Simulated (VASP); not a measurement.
The system is V2GeO2.

```
V Ge O
1.0
     3.06761    0.00000    0.00000
    -1.53381    2.65663    0.00000
     0.00000    0.00000    8.69345
V Ge O
2 1 2
Cartesian
  0.0000 1.7711 2.0816
  1.5338 0.8855 6.6119
  0.0000 0.0000 0.0000
  1.5338 0.8855 2.7997
  0.0000 1.7711 5.8938
```

- Program: VASP 6.6.1
- Task: relaxation of cell and atoms
- Functional: PBE
- Potentials or basis: VASP PAW PBE potentials, release 64 (V_sv, Ge_d, O)
- Cutoff: 600 eV
- k mesh: 12 × 12 × 4
- Occupations: gaussian, width 0.1 eV
- Spin: no spin polarisation

At the start: pressure -4.1 GPa; volume 14.17 Å³/atom.

**Question.** How do energy, volume and symmetry change on relaxing?

**Answer.** Over 21 steps the energy falls by 32.9 meV/atom and the volume is 13.50 Å³/atom (-4.7 %); space group P-3m1 (No. 164, to 0.1 Å) before and after.

The path:
| step | energy change (eV) | largest force (eV/Å) | pressure (GPa) | volume (Å³) |
| --- | --- | --- | --- | --- |
| 1 | 0.0000 | 0.4033 | -4.09 | 70.85 |
| 2 | -0.0777 | 0.7772 | 3.56 | 67.19 |
| 3 | -0.0785 | 0.7284 | 2.84 | 67.49 |
| 4 | -0.1368 | 0.1866 | 1.06 | 67.19 |
| 5 | -0.1398 | 0.3779 | 0.57 | 67.11 |
| 6 | -0.1596 | 0.2005 | 0.04 | 67.36 |
| 7 | -0.1644 | 0.0707 | -0.31 | 67.54 |
| 8 | -0.1644 | 0.0673 | -0.33 | 67.54 |
| 9 | -0.1642 | 0.0591 | 0.58 | 67.30 |
| 10 | -0.1647 | 0.0147 | 0.16 | 67.44 |
| 11 | -0.1647 | 0.0207 | 0.11 | 67.44 |
| 12 | -0.1647 | 0.0143 | 0.03 | 67.44 |
| 13 | -0.1647 | 0.0135 | 0.06 | 67.44 |
| 14 | -0.1647 | 0.0110 | -0.02 | 67.48 |
| 15 | -0.1647 | 0.0110 | 0.06 | 67.48 |
| 16 | -0.1647 | 0.0108 | -0.02 | 67.49 |
| 17 | -0.1647 | 0.0105 | 0.03 | 67.49 |
| 18 | -0.1647 | 0.0103 | 0.03 | 67.50 |
| 19 | -0.1647 | 0.0101 | -0.04 | 67.50 |
| 20 | -0.1647 | 0.0133 | 0.14 | 67.49 |
| 21 | -0.1647 | 0.0036 | 0.06 | 67.50 |

Final structure:
```
V Ge O
1.0
     2.93069    0.00000    0.00000
    -1.46534    2.53805    0.00000
     0.00000    0.00000    9.07453
V Ge O
2 1 2
Direct
  0.33333 0.66667 0.23433
  0.66667 0.33333 0.76567
  0.00000 0.00000 0.00000
  0.66667 0.33333 0.32971
  0.33333 0.66667 0.67029
```

Caveat: the run has no spin polarisation.

Cost: the PBE cell relaxation behind this (5 atoms in its input) took 46 min (wall time) on one MPI rank of virtual AMD Turin. Launch command: `mpirun -np 1 vasp_std > vasp.out`. The host was shared, so the time is rough.
